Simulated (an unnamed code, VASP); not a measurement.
# One calculation of HgTe, two programs

Contents of INCAR:

```
SYSTEM = HgTe
PREC = Accurate
ENCUT = 520
EDIFF = 1E-7
ISMEAR = -1
SIGMA = 0.1
LREAL = .False.
LASPH = .True.
NELM = 80
ALGO = Normal
ISIF = 2
LWAVE = .False.
LCHARG = .False.
GGA = PE
NBANDS = 16
```

File KPOINTS:

```
Automatic mesh
0
Gamma
  4 4 4
  0 0 0
```

Contents of POSCAR:

```
HgTe
1.0
    0.0000000000      3.3300000000      3.3300000000
    3.3300000000      0.0000000000      3.3300000000
    3.3300000000      3.3300000000      0.0000000000
Hg Te
1 1
Direct
    0.0052013538      0.0052013538      0.0052013538
    0.2500000000      0.2500000000      0.2500000000
```

Input for the unnamed code:

```yaml
crystal:
  lattice:
    - [0.0, 3.33, 3.33]
    - [3.33, 0.0, 3.33]
    - [3.33, 3.33, 0.0]
  atoms:
    - { symbol: Hg, position: [0.0052013538, 0.0052013538, 0.0052013538] }
    - { symbol: Te, position: [0.25, 0.25, 0.25] }
kpoints:
  mp_grid: { grid: [4, 4, 4] }
hamiltonian:
  xc: pbe
  pseudopotentials:
    kind: paw
    paw:
      Hg: "pseudopotentials/pbe/paw/dft_paw_generated_hard_1/Hg.paw"
      Te: "pseudopotentials/pbe/paw/dft_paw_generated_hard_1/Te.paw"
scf:
  occupations: { method: fermi_dirac, width: 0.1 }
  convergence: { dr2_threshold: "1e-10 eV" }
output:
  forces: true
  stress: true
  eigenvalues: true
```

Alike in both runs: task single point; functional PBE; k mesh 4 × 4 × 4; occupations fermi-dirac, width 0.1 eV; no spin polarisation.

```csv
,VASP,unnamed code
version,VASP 6.6.1,unnamed-code development build
potentials or method,"VASP PAW PBE potentials, release 64 (Hg, Te)","plane waves, PAW datasets (generated hard set"
plane-wave cutoff (eV),520,700
valence electrons in the cell,18,50
```

VASP gave:

| Quantity | Value |
| --- | --- |
| rms of the force components (eV/Å) | 0.106 |

**Question.** Which values does the unnamed code return?

**Answer.** rms of the force components (eV/Å): 0.104.

Atom by atom the forces differ by 0.002 eV/Å (rms over components). With one functional, cell and mesh, what is left measures potentials, basis and numerics. VASP's potentials hold 18 valence electrons a cell and the unnamed code's 50, so a difference there can come from the potentials and not from the codes. The unnamed code's warnings: cutoff auto derived.

The k mesh is coarse, so the values compare programs but aren't converged. Neither program's run includes spin-orbit coupling.

Wall times: unnamed code, 6.3 s on one thread (processor not recorded). The hosts were shared, so the times are rough.
